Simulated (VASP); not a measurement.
Set up this calculation in VASP 6.6.1, as the native input.

```yaml
Task: relaxation of cell and atoms
Functional: PBE
Potentials_or_basis: VASP PAW PBE potentials, release 64 (Ba_sv, S)
Cutoff: 600 eV
k_mesh: 8 × 8 × 8
Occupations: fermi-dirac, width 0.02 eV
Spin: non-collinear spin, zero start, spin-orbit coupling
Starting_moments: "[[0.0, 0.0, 0.0], [0.0, 0.0, 0.0]] μB"
Dipole_correction: no
Further_INCAR_settings: ALGO = Normal; EDIFF = 1e-06; IBRION = 2; EDIFFG = -0.005; NSW = 30; ISIF = 3
```

The structure of BaS lies in POSCAR:

```
BaS
1.0
    0.0000000000      3.2143926808      3.2143926808
    3.2143926808      0.0000000000      3.2143926808
    3.2143926808      3.2143926808      0.0000000000
Ba S
1 1
Direct
    0.0000000000      0.0000000000      0.0000000000
    0.5000000000      0.5000000000      0.5000000000
```

One way to write it, as run:

INCAR

```
SYSTEM = BaS
PREC = Accurate
ENCUT = 600
EDIFF = 1E-6
ISMEAR = -1
SIGMA = 0.02
LREAL = .FALSE.
LASPH = .TRUE.
NELM = 150
ALGO = Normal
ISIF = 3
LWAVE = .FALSE.
LCHARG = .FALSE.
LNONCOLLINEAR = .TRUE.
MAGMOM = 0 0 0 0 0 0
LORBIT = 11
LSORBIT = .TRUE.
GGA_COMPAT = .FALSE.
LORBMOM = .TRUE.
GGA = PE
IBRION = 2
NSW = 30
EDIFFG = -0.005
```

KPOINTS

```
regular mesh
0
G
  8 8 8
  0 0 0
```

Potentials or basis: VASP PAW PBE potentials, release 64 (Ba_sv, S).

The run is started by

```console
$ cat potpaw_PBE.64/Ba_sv/POTCAR potpaw_PBE.64/S/POTCAR > POTCAR
$ mpirun -np 1 vasp_ncl > vasp.out
```

It gave:

The relaxed volume is 33.64 Å³/atom. The relaxed cell is a = 4.565 Å, b = 4.565 Å, c = 4.565 Å, α = 60.00°, β = 60.00°, γ = 60.00°. The space group after relaxing (to 0.1 Å) is Fm-3m (No. 225), the energy gained by relaxing is 0.7 meV/atom and the ionic steps are 3. The pressure after relaxing is 0.0 GPa. The net moment is 0.00 μB per cell and the valence electrons inside the program's atomic spheres are Ba 7.89; S 3.74.

Wall time 3.4 min on 1 thread of Intel(R) Xeon(R) Platinum 8259CL CPU @ 2.50GHz (Skylake/Cascade Lake) (shared host), peak memory 0.44 GiB.
